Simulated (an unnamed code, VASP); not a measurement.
Given: the input of a run of VASP 6.6.1 on InO.

The input INCAR:

```
SYSTEM = InO
PREC     = Accurate       ! precision mode
ENCUT    = 520            ! plane-wave cutoff, eV
EDIFF    = 1E-7           ! SCF threshold, eV
ISMEAR   = -1             ! smearing method
SIGMA    = 0.05           ! smearing width, eV
LREAL    = .False.        ! projectors in reciprocal space
LASPH    = .True.         ! aspherical terms in the spheres
NELM     = 100            ! most SCF steps
ALGO     = Normal         ! electronic algorithm
ISIF     = 2              ! what is computed and relaxed
LWAVE    = .False.        ! write WAVECAR
LCHARG   = .False.        ! write CHGCAR
GGA      = PE             ! functional
NBANDS   = 27             ! bands
```

File KPOINTS:

```
regular mesh
0
Gamma
  9 9 2
  0 0 0
```

The input POSCAR:

```
InO
1.0
    3.4536138013      0.0000000000      0.0000000000
   -1.7268069007      2.9909172868      0.0000000000
    0.0000000000      0.0000000000     15.8771000000
In O
2 2
Direct
    0.6746610000      0.3322310000      0.4102780000
    0.6616300000      0.3305870000      0.5910700000
   -0.0008220000      0.0011930000      0.3586780000
   -0.0126940000     -0.0042900000      0.6388850000
```

Potentials or basis: VASP PAW PBE potentials, release 64 (In_d, O).

Command:

```bash
$ cat potpaw_PBE.64/In_d/POTCAR potpaw_PBE.64/O/POTCAR > POTCAR
$ mpirun -np 1 vasp_std > vasp.out
```

Question: Set up the same calculation for the unnamed code. Potentials there: all-electron LAPW, scalar-relativistic.

Answer: As run (the cutoff follows the program's own potentials):

input.yaml

```yaml
crystal:
  lattice:
    - [3.4536138013, 0.0, 0.0]
    - [-1.7268069007, 2.9909172868, 0.0]
    - [0.0, 0.0, 15.8771]
  atoms:
    - { symbol: In, position: [0.674661, 0.332231, 0.410278] }
    - { symbol: In, position: [0.66163, 0.330587, 0.59107] }
    - { symbol: O, position: [-0.000822, 0.001193, 0.358678] }
    - { symbol: O, position: [-0.012694, -0.00429, 0.638885] }
kpoints:
  mp_grid: { grid: [9, 9, 2] }
scf:
  occupations: { method: fermi_dirac, width: 0.05 }
hamiltonian:
  xc: pbe
  pseudopotentials: { kind: all_electron, lapw: { basis_error: 0.001 } }
output:
  forces: true
  stress: true
  eigenvalues: true
  populations: true
```

Potentials or basis: all-electron LAPW, scalar-relativistic.

Launch:

```sh
$ dft run input.yaml --threads 2 --pin off --max-ram 6144MiB --backend cpu --events-out ev --progress --plain --runs-dir out
```

Both were run:

|  | VASP | unnamed code | unnamed code less VASP |
| --- | --- | --- | --- |
| gap on the k mesh at the Fermi level (eV) | 0.33 | 0.34 | +0.015 |
| least direct gap on the mesh (eV) | 1.09 | 1.10 | +0.012 |
| rms of the force components (eV/Å) | 0.186 | 0.183 | -0.0037 |

Atom by atom the forces differ by 0.017 eV/Å (rms over components). The unnamed code ran all-electron here, and VASP with PAW potentials.

Run times:

|  | VASP | unnamed code |
| --- | --- | --- |
| wall time | not given | 5.5 min |
| run on | 1 core | 2 threads |
| processor | Intel Xeon Platinum 8259CL (Skylake/Cascade Lake) | Arm Neoverse V1 |
| launch command | `mpirun -np 1 vasp_std > vasp.out` | `dft run input.yaml --threads 2 --pin off --max-ram 6144MiB --backend cpu --events-out ev --progress --plain --runs-dir out` |

Each time is that of a single run on a shared host, so it is rough. A run may also have computed things that aren't shown. The unnamed code was a development build. These times show the scale of the cost.
